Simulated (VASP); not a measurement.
# Bi (P6_3/mmc) in VASP: further runs

The runs below take Bi through electric field gradients, with PBEsol.

Program: VASP 6.6.1. These are calculated values, not measurements. Logs are shortened: lines on timing, memory, paths and dates and some standing lists are left out, and cuts for length are marked.

**1. The cell of the first run**

It takes space group P6_3/mmc (No. 194, hexagonal). The conventional cell has a = 4.630 Å, b = 4.630 Å, c = 11.829 Å, α = 90.00°, β = 90.00°, γ = 120.00°.

This isn't the form of Bi at room conditions, which is rhombohedral.

**2. Electric field gradients, PBEsol (equal xx and yy strain of +2 %)**

Input file INCAR:

```
PREC = Accurate
ENCUT = 400
EDIFF = 1E-8
ISMEAR = -1
SIGMA = 0.08
LREAL = False
LASPH = True
NELM = 120
ALGO = Normal
ISIF = 2
LWAVE = False
LCHARG = False
GGA = PS
LEFG = True
NBANDS = 22
GGA_COMPAT = False
```

Input file KPOINTS:

```
regular mesh
0
Gamma
  9 9 3
```

Input file POSCAR:

```
Bi
1.0
    4.6297803057      0.0000000000      0.0000000000
   -2.3148901529      4.0095073588      0.0000000000
    0.0000000000      0.0000000000     11.8290000000
Bi
2
Direct
    0.3333333333      0.6666666667      0.2500000000
    0.6666666667      0.3333333333      0.7500000000
```

Potentials or basis: VASP PAW PBE potentials, release 64 (Bi_d).

Started as:

```
> cat potpaw_PBE.64/Bi_d/POTCAR > POTCAR
> mpirun -np 1 vasp_std > vasp.out
```

OUTCAR:

```text
PREC = Accurate
   ENCUT = 400
   EDIFF = 1E-8
   ISMEAR = -1
   LREAL = False
   LASPH = True
   NELM = 120
   ISIF = 2
   GGA = PS

 ion  position               nearest neighbor table
   1  0.333  0.667  0.250-
   2  0.667  0.333  0.750-

  LATTYP: Found a hexagonal cell.
 ALAT       =     4.6297803057
 C/A-ratio  =     2.5549808455

  Lattice vectors:

 A1 = (   4.6297803057,   0.0000000000,   0.0000000000)
 A2 = (  -2.3148901529,   4.0095073588,   0.0000000000)
 A3 = (   0.0000000000,   0.0000000000,  11.8290000000)

Analysis of symmetry for initial positions (statically):
=====================================================================
 Subroutine PRICEL returns:
 Original cell was already a primitive cell.

 Routine SETGRP: Setting up the symmetry group for a
 hexagonal supercell.

 Subroutine GETGRP returns: Found 24 space group operations
 (whereof 12 operations were pure point group operations)
 out of a pool of 24 trial point group operations.

The static configuration has the point symmetry D_3d.
 The point group associated with its full space group is D_6h.

Analysis of symmetry for dynamics (positions and initial velocities):
=====================================================================
 Subroutine PRICEL returns:
 Original cell was already a primitive cell.

 Routine SETGRP: Setting up the symmetry group for a
 hexagonal supercell.

 Subroutine GETGRP returns: Found 24 space group operations
 (whereof 12 operations were pure point group operations)
 out of a pool of 24 trial point group operations.

The dynamic configuration has the point symmetry D_3d.
 The point group associated with its full space group is D_6h.

 Subroutine INISYM returns: Found 24 space group operations
 (whereof 12 operations are pure point group operations),
 and found     1 'primitive' translations

----------------------------------------------------------------------------------------

                                     Primitive cell

  volume of cell :     219.5834

  direct lattice vectors                    reciprocal lattice vectors
     4.629780306  0.000000000  0.000000000     0.215992970  0.124703600  0.000000000
    -2.314890153  4.009507359  0.000000000     0.000000000  0.249407199  0.000000000
     0.000000000  0.000000000 11.829000000     0.000000000  0.000000000  0.084538000

  length of vectors
     4.629780306  4.629780306 11.829000000     0.249407199  0.249407199  0.084538000

  position of ions in fractional coordinates (direct lattice)
     0.333333333  0.666666667  0.250000000
     0.666666667  0.333333333  0.750000000

  ion indices of the primitive-cell ions
   primitive index   ion index
                 1           1
                 2           2

----------------------------------------------------------------------------------------

 KPOINTS: regular mesh

Automatic generation of k-mesh.
 Grid dimensions read from file:
 generate k-points for:    9    9    3

 Generating k-lattice:

  Cartesian coordinates                     Fractional coordinates (reciprocal lattice)
     0.023999219  0.013855956  0.000000000     0.111111111 -0.000000000  0.000000000
     0.000000000  0.027711911  0.000000000     0.000000000  0.111111111  0.000000000
     0.000000000  0.000000000  0.028179333     0.000000000  0.000000000  0.333333333

  Length of vectors
     0.027711911  0.027711911  0.028179333

  Shift w.r.t. Gamma in fractional coordinates (k-lattice)
     0.000000000  0.000000000  0.000000000

 Subroutine IBZKPT returns following result:
 ===========================================

 Found     24 irreducible k-points:

 Following reciprocal coordinates:
            Coordinates               Weight
  0.000000  0.000000  0.000000      1.000000
  0.111111 -0.000000  0.000000      6.000000
  0.222222 -0.000000  0.000000      6.000000
  0.333333 -0.000000  0.000000      6.000000
  0.444444 -0.000000  0.000000      6.000000
  0.111111  0.111111  0.000000      6.000000
[... 16 lines left out ...]
  0.333333  0.222222  0.333333     24.000000
  0.333333  0.333333  0.333333      4.000000
   k-points           NKPTS =     24   k-points in BZ     NKDIM =     24   number of bands    NBANDS=     22
   number of dos      NEDOS =    301   number of ions     NIONS =      2
   total plane-waves  NPLWV =  72000
   dimension x,y,z NGX =    30 NGY =   30 NGZ =   80
   dimension x,y,z NGXF=    60 NGYF=   60 NGZF=  160
   ions per type =               2
   NGX,Y,Z   is equivalent  to a cutoff of  10.77, 10.77, 11.24 a.u.
   NGXF,Y,Z  is equivalent  to a cutoff of  21.54, 21.54, 22.49 a.u.
 SYSTEM =  unknown system
   PREC   = accura    normal or accurate (medium, high low for compatibility)
   ISTART =      0    job   : 0-new  1-cont  2-samecut
   ICHARG =      2    charge: 1-file 2-atom 10-const
   ISPIN  =      1    spin polarized calculation?
   LNONCOLLINEAR =      F non collinear calculations
   LSORBIT =      F    spin-orbit coupling
   LASPH  =      T    aspherical Exc in radial PAW
   ENCUT  =  400.0 eV  29.40 Ry    5.42 a.u.   7.55  7.55 19.29*2*pi/ulx,y,z
   NELM   =    120;   NELMIN=  2; NELMDL= -5     # of ELM steps
   EDIFF  = 0.1E-07   stopping-criterion for ELM
   LREAL  =      F    real-space projection
   EDIFFG = 0.1E-06   stopping-criterion for IOM
   NSW    =      0    number of steps for IOM
   IBRION =     -1    ionic relax: 0-MD 1-quasi-New 2-CG
   NFREE  =      0    steps in history (QN), initial steepest desc. (CG)
   ISIF   =      2    stress and relaxation
   ISYM   =      2    0-nonsym 1-usesym 2-fastsym
   POTIM  = 0.5000    time-step for ionic-motion
   TEBEG  =    0.0;   TEEND  =   0.0 temperature during run
   PSTRESS=    0.0 pullay stress
   NELECT =      30.0000    total number of electrons
   NUPDOWN=      -1.0000    fix difference up-down
   EMIN   =  10.00;   EMAX   =-10.00  energy-range for DOS
   EFERMI =   0.00;   METHOD = LEGACY
   ISMEAR =    -1;   SIGMA  =   0.08  broadening in eV -4-tet -1-fermi 0-gaus
   EFERMI_NEDOS =   21; number of points for ismear=-14 and -15
   IALGO  =     38    algorithm
   IMIX   =      4    mixing-type and parameters
     AMIX     =   0.40;   BMIX     =  1.00
     AMIX_MAG =   1.60;   BMIX_MAG =  1.00
  volume/ion in A,a.u.               =     109.79       740.91
  Fermi-wavevector in a.u.,A,eV,Ry     =   0.843171  1.593361  9.672880  0.710937
  Thomas-Fermi vector in A             =   1.957995
   LORBIT       =      0    0 simple, 1 ext, 2 COOP (PROOUT), +10 PAW based schemes
   GGA     = PS    functional components
   LHFCALC =     F    Hartree Fock is set to
   AEXX    =    0.0000 exact exchange contribution
   IVDW    =     0    specifies the selected vdW correction
   LEPSILON=     F    determine dielectric tensor
   LRPA    =     F    only Hartree local field effects (RPA)
 non-spin polarized calculation
  energy-cutoff  :      400.00
  volume of cell :      219.58
 maximum number of plane-waves:      4017
 NGX is ok and might be reduce to    30

 number of electron      30.0000005 magnetization

 Free energy of the ion-electron system (eV)
  ---------------------------------------------------
  ext. energy  EPLUGINS =         0.00000000
  ---------------------------------------------------
  free energy    TOTEN  =        -3.19180946 eV

  energy without entropy =       -3.02332689  energy(sigma->0) =       -3.10756818

 E-fermi :  -1.2880     XC(G=0):  -5.3105

 val. band max:       -1.3076303800   @ k =   0.2222   0.2222   0.3333
 cond. band min:      -1.2838651211   @ k =   0.3333   0.1111   0.3333
 fundamental gap:      0.0237652589
 Fermi energy:        -1.2880143805

 k-point     1 :       0.0000    0.0000    0.0000
  band No.  band energies     occupation
      1     -24.0608      2.00000
      2     -24.0608      2.00000
      3     -24.0607      2.00000
      4     -24.0607      2.00000
      5     -24.0473      2.00000
      6     -24.0473      2.00000
[... 14 lines left out ...]
     21       4.3246      0.00000
     22       4.5445      0.00000

 k-point     2 :       0.1111   -0.0000    0.0000
  band No.  band energies     occupation
      1     -24.0607      2.00000
      2     -24.0607      2.00000
      3     -24.0601      2.00000
      4     -24.0601      2.00000
      5     -24.0475      2.00000
      6     -24.0475      2.00000
[... 14 lines left out ...]
     21       4.4913      0.00000
     22       4.6873      0.00000

 k-point     3 :       0.2222   -0.0000    0.0000
  band No.  band energies     occupation
      1     -24.0608      2.00000
      2     -24.0607      2.00000
      3     -24.0585      2.00000
      4     -24.0584      2.00000
      5     -24.0480      2.00000
      6     -24.0480      2.00000
[... 14 lines left out ...]
     21       4.3084      0.00000
     22       4.9524      0.00000

 k-point     4 :       0.3333   -0.0000    0.0000
  band No.  band energies     occupation
      1     -24.0608      2.00000
      2     -24.0608      2.00000
      3     -24.0566      2.00000
      4     -24.0565      2.00000
      5     -24.0487      2.00000
      6     -24.0486      2.00000
[... 14 lines left out ...]
     21       4.1049      0.00000
     22       4.6688      0.00000

 k-point     5 :       0.4444   -0.0000    0.0000
  band No.  band energies     occupation
      1     -24.0609      2.00000
      2     -24.0609      2.00000
      3     -24.0553      2.00000
      4     -24.0553      2.00000
      5     -24.0491      2.00000
      6     -24.0490      2.00000
[... 417 lines left out ...]
 k-point    22 :       0.2222    0.2222    0.3333
  band No.  band energies     occupation
      1     -24.0597      2.00000
      2     -24.0597      2.00000
      3     -24.0568      2.00000
      4     -24.0567      2.00000
      5     -24.0487      2.00000
      6     -24.0487      2.00000
[... 14 lines left out ...]
     21       5.1262      0.00000
     22       5.4105      0.00000

 k-point    23 :       0.3333    0.2222    0.3333
  band No.  band energies     occupation
      1     -24.0590      2.00000
      2     -24.0590      2.00000
      3     -24.0564      2.00000
      4     -24.0564      2.00000
      5     -24.0489      2.00000
      6     -24.0488      2.00000
[... 14 lines left out ...]
     21       4.7952      0.00000
     22       5.2058      0.00000

 k-point    24 :       0.3333    0.3333    0.3333
  band No.  band energies     occupation
      1     -24.0575      2.00000
      2     -24.0575      2.00000
      3     -24.0575      2.00000
      4     -24.0575      2.00000
      5     -24.0486      2.00000
      6     -24.0486      2.00000
[... 14 lines left out ...]
     21       4.2457      0.00000
     22       4.7568      0.00000

------------------------ aborting loop because EDIFF is reached ----------------------------------------

  FORCE on cell =-STRESS in cart. coord.  units (eV):
  Direction    XX          YY          ZZ          XY          YZ          ZX
  --------------------------------------------------------------------------------------
  -------------------------------------------------------------------------------------
  Total       -6.3165089     -6.3165089     -0.5466118      0.0000000     -0.0000000      0.0000000
  in kB      -46.0880430    -46.0880430     -3.9883215      0.0000000     -0.0000000      0.0000000
  external PRESSURE =     -32.0548025 kB  Pullay stress =       0.0000000 kB

 VOLUME and BASIS-vectors are now :
 -----------------------------------------------------------------------------
  energy-cutoff  :      400.00
  volume of cell :      219.58
      direct lattice vectors                 reciprocal lattice vectors
     4.629780306  0.000000000  0.000000000     0.215992970  0.124703600  0.000000000
    -2.314890153  4.009507359  0.000000000     0.000000000  0.249407199  0.000000000
     0.000000000  0.000000000 11.829000000     0.000000000  0.000000000  0.084538000

 POSITION                                       TOTAL-FORCE (eV/Angst)
 -----------------------------------------------------------------------------------
     -0.00000      2.67300      2.95725         0.000000      0.000000      0.000000
      2.31489      1.33650      8.87175        -0.000000     -0.000000      0.000000
 -----------------------------------------------------------------------------------
    total drift:                                0.000000     -0.000000      0.000000

  FREE ENERGIE OF THE ION-ELECTRON SYSTEM (eV)
  ---------------------------------------------------
  free  energy   TOTEN  =        -3.1918094639 eV

  energy  without entropy=       -3.0233268929  energy(sigma->0) =       -3.10756818

 Electric field gradients (V/A^2)
---------------------------------------------------------------------
 ion       V_xx      V_yy      V_zz      V_xy      V_xz      V_yz
---------------------------------------------------------------------
   1     116.560   116.559  -233.119    -0.000    -0.000     0.000
   2     116.560   116.559  -233.119    -0.000     0.000    -0.000
---------------------------------------------------------------------

 Electric field gradients after diagonalization (V/A^2)
 (convention: |V_zz| > |V_xx| > |V_yy|)
----------------------------------------------------------------------
 ion       V_xx      V_yy      V_zz     asymmetry (V_yy - V_xx)/ V_zz
----------------------------------------------------------------------
   1     116.560   116.559  -233.119       0.000
   2     116.560   116.559  -233.119       0.000
----------------------------------------------------------------------

           NMR quadrupolar parameters

 Cq : quadrupolar parameter    Cq=e*Q*V_zz/h
 eta: asymmetry parameters     (V_yy - V_xx)/ V_zz
 Q  : nuclear electric quadrupole moment in mb (millibarn)
----------------------------------------------------------------------
 ion       Cq(MHz)       eta       Q (mb)
----------------------------------------------------------------------
   1      -0.564       0.000       1.000
   2      -0.564       0.000       1.000
----------------------------------------------------------------------
```

Wall time 100 s (1 thread of Intel Xeon 8481C, shared host); peak memory 0.27 GiB.

What came out:

* Free energy: -3.1918 eV
* Pressure: -3.2 GPa
* Band gap on the k mesh: zero (bands 15 and 16 overlap by 1.93 eV)
* Largest electric field gradient by atom: Bi -233.1 V/Å²

Stress tensor (GPa, compression positive):
```
-4.61  0.00  0.00
 0.00 -4.61  0.00
 0.00  0.00 -0.40
```

Electric field gradients, principal values (V/Å²):
| atom | least | middle | greatest (by size) |
| --- | --- | --- | --- |
| 1 Bi | 116.559 | 116.560 | -233.119 |
| 2 Bi | 116.559 | 116.560 | -233.119 |

Caveat: the cell differs from its parent crystal (equal xx and yy strain of +2 %); the cell stands under tension; without QUAD_EFG the Cq values of the log hold for a quadrupole moment of 1 mb, not for the nuclei; the PAW data sets were made with another functional, which shifts forces and pressure a little; spin-orbit coupling is left out, which moves the levels of the heavy elements.

(Part 1 of 2 ends here.)

The gap in the log of VASP goes by the Fermi energy; the results here count the filled bands.